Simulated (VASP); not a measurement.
# KTaO3 in VASP: a series of runs

Runs on KTaO3. Level: LDA. Tasks: electric field gradients.

Everything below comes from runs of VASP 6.6.1. Logs are shortened: lines on timing, memory, paths and dates and some standing lists are left out, and cuts for length are marked.

## (1) The cell of the first run

Symmetry: P4/mmm, No. 123, tetragonal system. The conventional cell has a = 3.909 Å, b = 3.909 Å, c = 3.988 Å, α = 90.00°, β = 90.00°, γ = 90.00°. Within 3.6 Å of K (site symmetry 4/mmm) lie 12 O at 2.76 to 2.79 Å and 8 Ta at 3.41 Å. Ta (site symmetry 4/mmm) has 6 O at 1.95 to 1.99 Å within 2.6 Å. O (site symmetry mmm) has 2 Ta at 1.95 Å within 2.6 Å. Within 2.6 Å of O (site symmetry 4/mmm) lie 2 Ta at 1.99 Å.

## (2) Electric field gradients, LDA (equal xx and yy strain of -2 %)

INCAR reads:

```
SYSTEM = KTaO3
ALGO = Normal
EDIFF = 1E-8
ENCUT = 520
GGA = CA
GGA_COMPAT = .FALSE.
ISIF = 2
ISMEAR = -1
LASPH = .TRUE.
LCHARG = .FALSE.
LEFG = .TRUE.
LREAL = .FALSE.
LWAVE = .FALSE.
NBANDS = 27
NELM = 120
PREC = Accurate
SIGMA = 0.01
```

KPOINTS reads:

```
k-points
0
G
  5 5 5
  0 0 0
```

POSCAR reads:

```
KTaO3
1.0
    3.9085340000      0.0000000000      0.0000000000
    0.0000000000      3.9085340000      0.0000000000
    0.0000000000      0.0000000000      3.9883000000
K Ta O
1 1 3
Direct
    0.5000000000      0.5000000000      0.5000000000
    0.0000000000      0.0000000000      0.0000000000
    0.5000000000      0.0000000000      0.0000000000
    0.0000000000      0.5000000000      0.0000000000
    0.0000000000      0.0000000000      0.5000000000
```

Potentials or basis: VASP PAW LDA potentials, release 64 (K_sv, Ta_pv, O).

On the command line:

```console
$ cat potpaw_LDA.64/K_sv/POTCAR potpaw_LDA.64/Ta_pv/POTCAR potpaw_LDA.64/O/POTCAR > POTCAR
$ mpirun -np 1 vasp_std > vasp.out
```

OUTCAR:

```text
SYSTEM = KTaO3
   EDIFF = 1E-8
   ENCUT = 520
   GGA = CA
   ISIF = 2
   ISMEAR = -1
   LASPH = .TRUE.
   LREAL = .FALSE.
   NELM = 120
   PREC = Accurate

 ion  position               nearest neighbor table
   1  0.500  0.500  0.500-   5 2.76   5 2.76   5 2.76   5 2.76   4 2.79   3 2.79   4 2.79   3 2.79
                             4 2.79   3 2.79   4 2.79   3 2.79   2 3.41   2 3.41   2 3.41   2 3.41
   2  0.000  0.000  0.000-   3 1.95   4 1.95   4 1.95   3 1.95   5 1.99   5 1.99   1 3.41   1 3.41
                             1 3.41   1 3.41   1 3.41   1 3.41   1 3.41   1 3.41
   3  0.500  0.000  0.000-   2 1.95   2 1.95   1 2.79   1 2.79   1 2.79   1 2.79
   4  0.000  0.500  0.000-   2 1.95   2 1.95   1 2.79   1 2.79   1 2.79   1 2.79
   5  0.000  0.000  0.500-   2 1.99   2 1.99   1 2.76   1 2.76   1 2.76   1 2.76

  LATTYP: Found a simple tetragonal cell.
 ALAT       =     3.9085340000
 C/A-ratio  =     1.0204081633

  Lattice vectors:

 A1 = (   3.9085340000,   0.0000000000,   0.0000000000)
 A2 = (   0.0000000000,   3.9085340000,   0.0000000000)
 A3 = (   0.0000000000,   0.0000000000,   3.9883000000)

Analysis of symmetry for initial positions (statically):
=====================================================================
 Subroutine PRICEL returns:
 Original cell was already a primitive cell.

 Routine SETGRP: Setting up the symmetry group for a
 simple tetragonal supercell.

 Subroutine GETGRP returns: Found 16 space group operations
 (whereof 16 operations were pure point group operations)
 out of a pool of 16 trial point group operations.

The static configuration has the point symmetry D_4h.

Analysis of symmetry for dynamics (positions and initial velocities):
=====================================================================
 Subroutine PRICEL returns:
 Original cell was already a primitive cell.

 Routine SETGRP: Setting up the symmetry group for a
 simple tetragonal supercell.

 Subroutine GETGRP returns: Found 16 space group operations
 (whereof 16 operations were pure point group operations)
 out of a pool of 16 trial point group operations.

The dynamic configuration has the point symmetry D_4h.

 Subroutine INISYM returns: Found 16 space group operations
 (whereof 16 operations are pure point group operations),
 and found     1 'primitive' translations

----------------------------------------------------------------------------------------

                                     Primitive cell

  volume of cell :      60.9278

  direct lattice vectors                    reciprocal lattice vectors
     3.908534000  0.000000000  0.000000000     0.255850403  0.000000000  0.000000000
     0.000000000  3.908534000  0.000000000     0.000000000  0.255850403  0.000000000
     0.000000000  0.000000000  3.988300000     0.000000000  0.000000000  0.250733395

  length of vectors
     3.908534000  3.908534000  3.988300000     0.255850403  0.255850403  0.250733395

  position of ions in fractional coordinates (direct lattice)
     0.500000000  0.500000000  0.500000000
     0.000000000  0.000000000  0.000000000
     0.500000000  0.000000000  0.000000000
     0.000000000  0.500000000  0.000000000
     0.000000000  0.000000000  0.500000000

  ion indices of the primitive-cell ions
   primitive index   ion index
                 1           1
                 2           2
                 3           3
                 4           4
                 5           5

----------------------------------------------------------------------------------------

 KPOINTS: k-points

Automatic generation of k-mesh.
 Grid dimensions read from file:
 generate k-points for:    5    5    5

 Generating k-lattice:

  Cartesian coordinates                     Fractional coordinates (reciprocal lattice)
     0.051170081  0.000000000  0.000000000     0.200000000  0.000000000  0.000000000
     0.000000000  0.051170081  0.000000000     0.000000000  0.200000000  0.000000000
     0.000000000  0.000000000  0.050146679     0.000000000  0.000000000  0.200000000

  Length of vectors
     0.051170081  0.051170081  0.050146679

  Shift w.r.t. Gamma in fractional coordinates (k-lattice)
     0.000000000  0.000000000  0.000000000

 Subroutine IBZKPT returns following result:
 ===========================================

 Found     18 irreducible k-points:

 Following reciprocal coordinates:
            Coordinates               Weight
  0.000000  0.000000  0.000000      1.000000
  0.200000  0.000000  0.000000      4.000000
  0.400000  0.000000  0.000000      4.000000
  0.200000  0.200000  0.000000      4.000000
  0.400000  0.200000  0.000000      8.000000
  0.400000  0.400000  0.000000      4.000000
[... 10 lines left out ...]
  0.400000  0.200000  0.400000     16.000000
  0.400000  0.400000  0.400000      8.000000
   k-points           NKPTS =     18   k-points in BZ     NKDIM =     18   number of bands    NBANDS=     27
   number of dos      NEDOS =    301   number of ions     NIONS =      5
   total plane-waves  NPLWV =  27000
   dimension x,y,z NGX =    30 NGY =   30 NGZ =   30
   dimension x,y,z NGXF=    60 NGYF=   60 NGZF=   60
   ions per type =               1   1   3
   NGX,Y,Z   is equivalent  to a cutoff of  12.76, 12.76, 12.51 a.u.
   NGXF,Y,Z  is equivalent  to a cutoff of  25.52, 25.52, 25.01 a.u.
 SYSTEM =  KTaO3
   PREC   = accura    normal or accurate (medium, high low for compatibility)
   ISTART =      0    job   : 0-new  1-cont  2-samecut
   ICHARG =      2    charge: 1-file 2-atom 10-const
   ISPIN  =      1    spin polarized calculation?
   LNONCOLLINEAR =      F non collinear calculations
   LSORBIT =      F    spin-orbit coupling
   LASPH  =      T    aspherical Exc in radial PAW
   ENCUT  =  520.0 eV  38.22 Ry    6.18 a.u.   7.27  7.27  7.42*2*pi/ulx,y,z
   NELM   =    120;   NELMIN=  2; NELMDL= -5     # of ELM steps
   EDIFF  = 0.1E-07   stopping-criterion for ELM
   LREAL  =      F    real-space projection
   EDIFFG = 0.1E-06   stopping-criterion for IOM
   NSW    =      0    number of steps for IOM
   IBRION =     -1    ionic relax: 0-MD 1-quasi-New 2-CG
   NFREE  =      0    steps in history (QN), initial steepest desc. (CG)
   ISIF   =      2    stress and relaxation
   ISYM   =      2    0-nonsym 1-usesym 2-fastsym
   POTIM  = 0.5000    time-step for ionic-motion
   TEBEG  =    0.0;   TEEND  =   0.0 temperature during run
   PSTRESS=    0.0 pullay stress
   NELECT =      38.0000    total number of electrons
   NUPDOWN=      -1.0000    fix difference up-down
   EMIN   =  10.00;   EMAX   =-10.00  energy-range for DOS
   EFERMI =   0.00;   METHOD = LEGACY
   ISMEAR =    -1;   SIGMA  =   0.01  broadening in eV -4-tet -1-fermi 0-gaus
   EFERMI_NEDOS =   21; number of points for ismear=-14 and -15
   IALGO  =     38    algorithm
   IMIX   =      4    mixing-type and parameters
     AMIX     =   0.40;   BMIX     =  1.00
     AMIX_MAG =   1.60;   BMIX_MAG =  1.00
  volume/ion in A,a.u.               =      12.19        82.23
  Fermi-wavevector in a.u.,A,eV,Ry     =   1.398720  2.643198 26.618683  1.956418
  Thomas-Fermi vector in A             =   2.521850
   LORBIT       =      0    0 simple, 1 ext, 2 COOP (PROOUT), +10 PAW based schemes
   GGA     = CA    functional components
   LHFCALC =     F    Hartree Fock is set to
   AEXX    =    0.0000 exact exchange contribution
   IVDW    =     0    specifies the selected vdW correction
   LEPSILON=     F    determine dielectric tensor
   LRPA    =     F    only Hartree local field effects (RPA)
 non-spin polarized calculation
  energy-cutoff  :      520.00
  volume of cell :       60.93
 maximum number of plane-waves:      1650
 NGX is ok and might be reduce to    30

 number of electron      37.9999997 magnetization

 Free energy of the ion-electron system (eV)
  ---------------------------------------------------
  ext. energy  EPLUGINS =         0.00000000
  ---------------------------------------------------
  free energy    TOTEN  =       -45.01413801 eV

  energy without entropy =      -45.01413801  energy(sigma->0) =      -45.01413801

 E-fermi :   2.0161     XC(G=0): -11.6372

 val. band max:        1.6946771937   @ k =   0.4000   0.4000   0.4000
 cond. band min:       3.8976246032   @ k =   0.0000   0.0000   0.0000
 fundamental gap:      2.2029474095
 Fermi energy:         2.0161434925

 k-point     1 :       0.0000    0.0000    0.0000
  band No.  band energies     occupation
      1     -31.9474      2.00000
      2     -31.9474      2.00000
      3     -31.9048      2.00000
      4     -25.0350      2.00000
      5     -15.6200      2.00000
      6     -14.9458      2.00000
[... 19 lines left out ...]
     26       9.5227      0.00000
     27       9.6308      0.00000

 k-point     2 :       0.2000    0.0000    0.0000
  band No.  band energies     occupation
      1     -31.9895      2.00000
      2     -31.9457      2.00000
      3     -31.9030      2.00000
      4     -25.0207      2.00000
      5     -15.5065      2.00000
      6     -14.7828      2.00000
[... 19 lines left out ...]
     26      10.1473      0.00000
     27      10.7558      0.00000

 k-point     3 :       0.4000    0.0000    0.0000
  band No.  band energies     occupation
      1     -32.0565      2.00000
      2     -31.9429      2.00000
      3     -31.9002      2.00000
      4     -24.9977      2.00000
      5     -15.4908      2.00000
      6     -14.7438      2.00000
[... 414 lines left out ...]
      1     -32.0497      2.00000
      2     -31.9817      2.00000
      3     -31.9808      2.00000
      4     -24.9742      2.00000
      5     -14.7989      2.00000
      6     -13.9850      2.00000
[... 19 lines left out ...]
     26      12.4589      0.00000
     27      12.5777      0.00000

 k-point    18 :       0.4000    0.4000    0.4000
  band No.  band energies     occupation
      1     -32.0467      2.00000
      2     -32.0464      2.00000
      3     -31.9784      2.00000
      4     -24.9619      2.00000
      5     -14.0081      2.00000
      6     -13.9004      2.00000
[... 19 lines left out ...]
     26      13.0048      0.00000
     27      13.6096      0.00000

------------------------ aborting loop because EDIFF is reached ----------------------------------------

  FORCE on cell =-STRESS in cart. coord.  units (eV):
  Direction    XX          YY          ZZ          XY          YZ          ZX
  --------------------------------------------------------------------------------------
  -------------------------------------------------------------------------------------
  Total        2.8168827      2.8168827     -0.4775415      0.0000000      0.0000000      0.0000000
  in kB       74.0736479     74.0736479    -12.5575831      0.0000000      0.0000000      0.0000000
  external PRESSURE =      45.1965709 kB  Pullay stress =       0.0000000 kB

 VOLUME and BASIS-vectors are now :
 -----------------------------------------------------------------------------
  energy-cutoff  :      520.00
  volume of cell :       60.93
      direct lattice vectors                 reciprocal lattice vectors
     3.908534000  0.000000000  0.000000000     0.255850403  0.000000000  0.000000000
     0.000000000  3.908534000  0.000000000     0.000000000  0.255850403  0.000000000
     0.000000000  0.000000000  3.988300000     0.000000000  0.000000000  0.250733395

 POSITION                                       TOTAL-FORCE (eV/Angst)
 -----------------------------------------------------------------------------------
      1.95427      1.95427      1.99415         0.000000      0.000000      0.000000
      0.00000      0.00000      0.00000         0.000000      0.000000      0.000000
      1.95427      0.00000      0.00000         0.000000      0.000000      0.000000
      0.00000      1.95427      0.00000         0.000000      0.000000      0.000000
      0.00000      0.00000      1.99415         0.000000      0.000000      0.000000
 -----------------------------------------------------------------------------------
    total drift:                                0.000000     -0.000000      0.000000

  FREE ENERGIE OF THE ION-ELECTRON SYSTEM (eV)
  ---------------------------------------------------
  free  energy   TOTEN  =       -45.0141380132 eV

  energy  without entropy=      -45.0141380132  energy(sigma->0) =      -45.01413801

 Electric field gradients (V/A^2)
---------------------------------------------------------------------
 ion       V_xx      V_yy      V_zz      V_xy      V_xz      V_yz
---------------------------------------------------------------------
   1      -1.226    -1.226     2.452    -0.000     0.000    -0.000
   2     -59.530   -59.530   119.061    -0.000    -0.000    -0.000
   3       4.240    -4.845     0.605     0.000     0.000     0.000
   4      -4.845     4.240     0.605     0.000    -0.000    -0.000
   5      -8.514    -8.514    17.029     0.000     0.000    -0.000
---------------------------------------------------------------------

 Electric field gradients after diagonalization (V/A^2)
 (convention: |V_zz| > |V_xx| > |V_yy|)
----------------------------------------------------------------------
 ion       V_xx      V_yy      V_zz     asymmetry (V_yy - V_xx)/ V_zz
----------------------------------------------------------------------
   1      -1.226    -1.226     2.452       0.000
   2     -59.530   -59.530   119.061       0.000
   3       4.240     0.605    -4.845       0.750
   4       4.240     0.605    -4.845       0.750
   5      -8.514    -8.514    17.029       0.000
----------------------------------------------------------------------

           NMR quadrupolar parameters

 Cq : quadrupolar parameter    Cq=e*Q*V_zz/h
 eta: asymmetry parameters     (V_yy - V_xx)/ V_zz
 Q  : nuclear electric quadrupole moment in mb (millibarn)
----------------------------------------------------------------------
 ion       Cq(MHz)       eta       Q (mb)
----------------------------------------------------------------------
   1       0.006       0.000       1.000
   2       0.288       0.000       1.000
   3      -0.012       0.750       1.000
   4      -0.012       0.750       1.000
   5       0.041       0.000       1.000
----------------------------------------------------------------------
```

It took 28 s on 1 thread of Intel Xeon 8481C, shared host; peak memory 0.17 GiB.

Results:

| Quantity | Value |
| --- | --- |
| Free energy | -45.0141 eV |
| Pressure | 4.5 GPa |
| Band gap on the k mesh | 2.20 eV (least direct gap 2.67 eV) |
| Largest electric field gradient by atom | K +2.5; Ta +119.1; O -4.8, +17.0 (each value once) V/Å² |

Stress tensor (GPa, compression positive):
```
 7.41  0.00  0.00
 0.00  7.41  0.00
 0.00  0.00 -1.26
```

Electric field gradients, principal values (V/Å²):
| atom | least | middle | greatest (by size) |
| --- | --- | --- | --- |
| 1 K | -1.226 | -1.226 | 2.452 |
| 2 Ta | -59.530 | -59.530 | 119.061 |
| 3 O | 0.605 | 4.240 | -4.845 |
| 4 O | 0.605 | 4.240 | -4.845 |
| 5 O | -8.514 | -8.514 | 17.029 |

Caveat: the cell differs from its parent crystal (equal xx and yy strain of -2 %); the stress differs along the axes, from -1 to 7 GPa; without QUAD_EFG the Cq values of the log hold for a quadrupole moment of 1 mb, not for the nuclei; spin-orbit coupling is left out, which moves the levels of the heavy elements. A k mesh can miss the band edges.

[end of part 1 of 2]
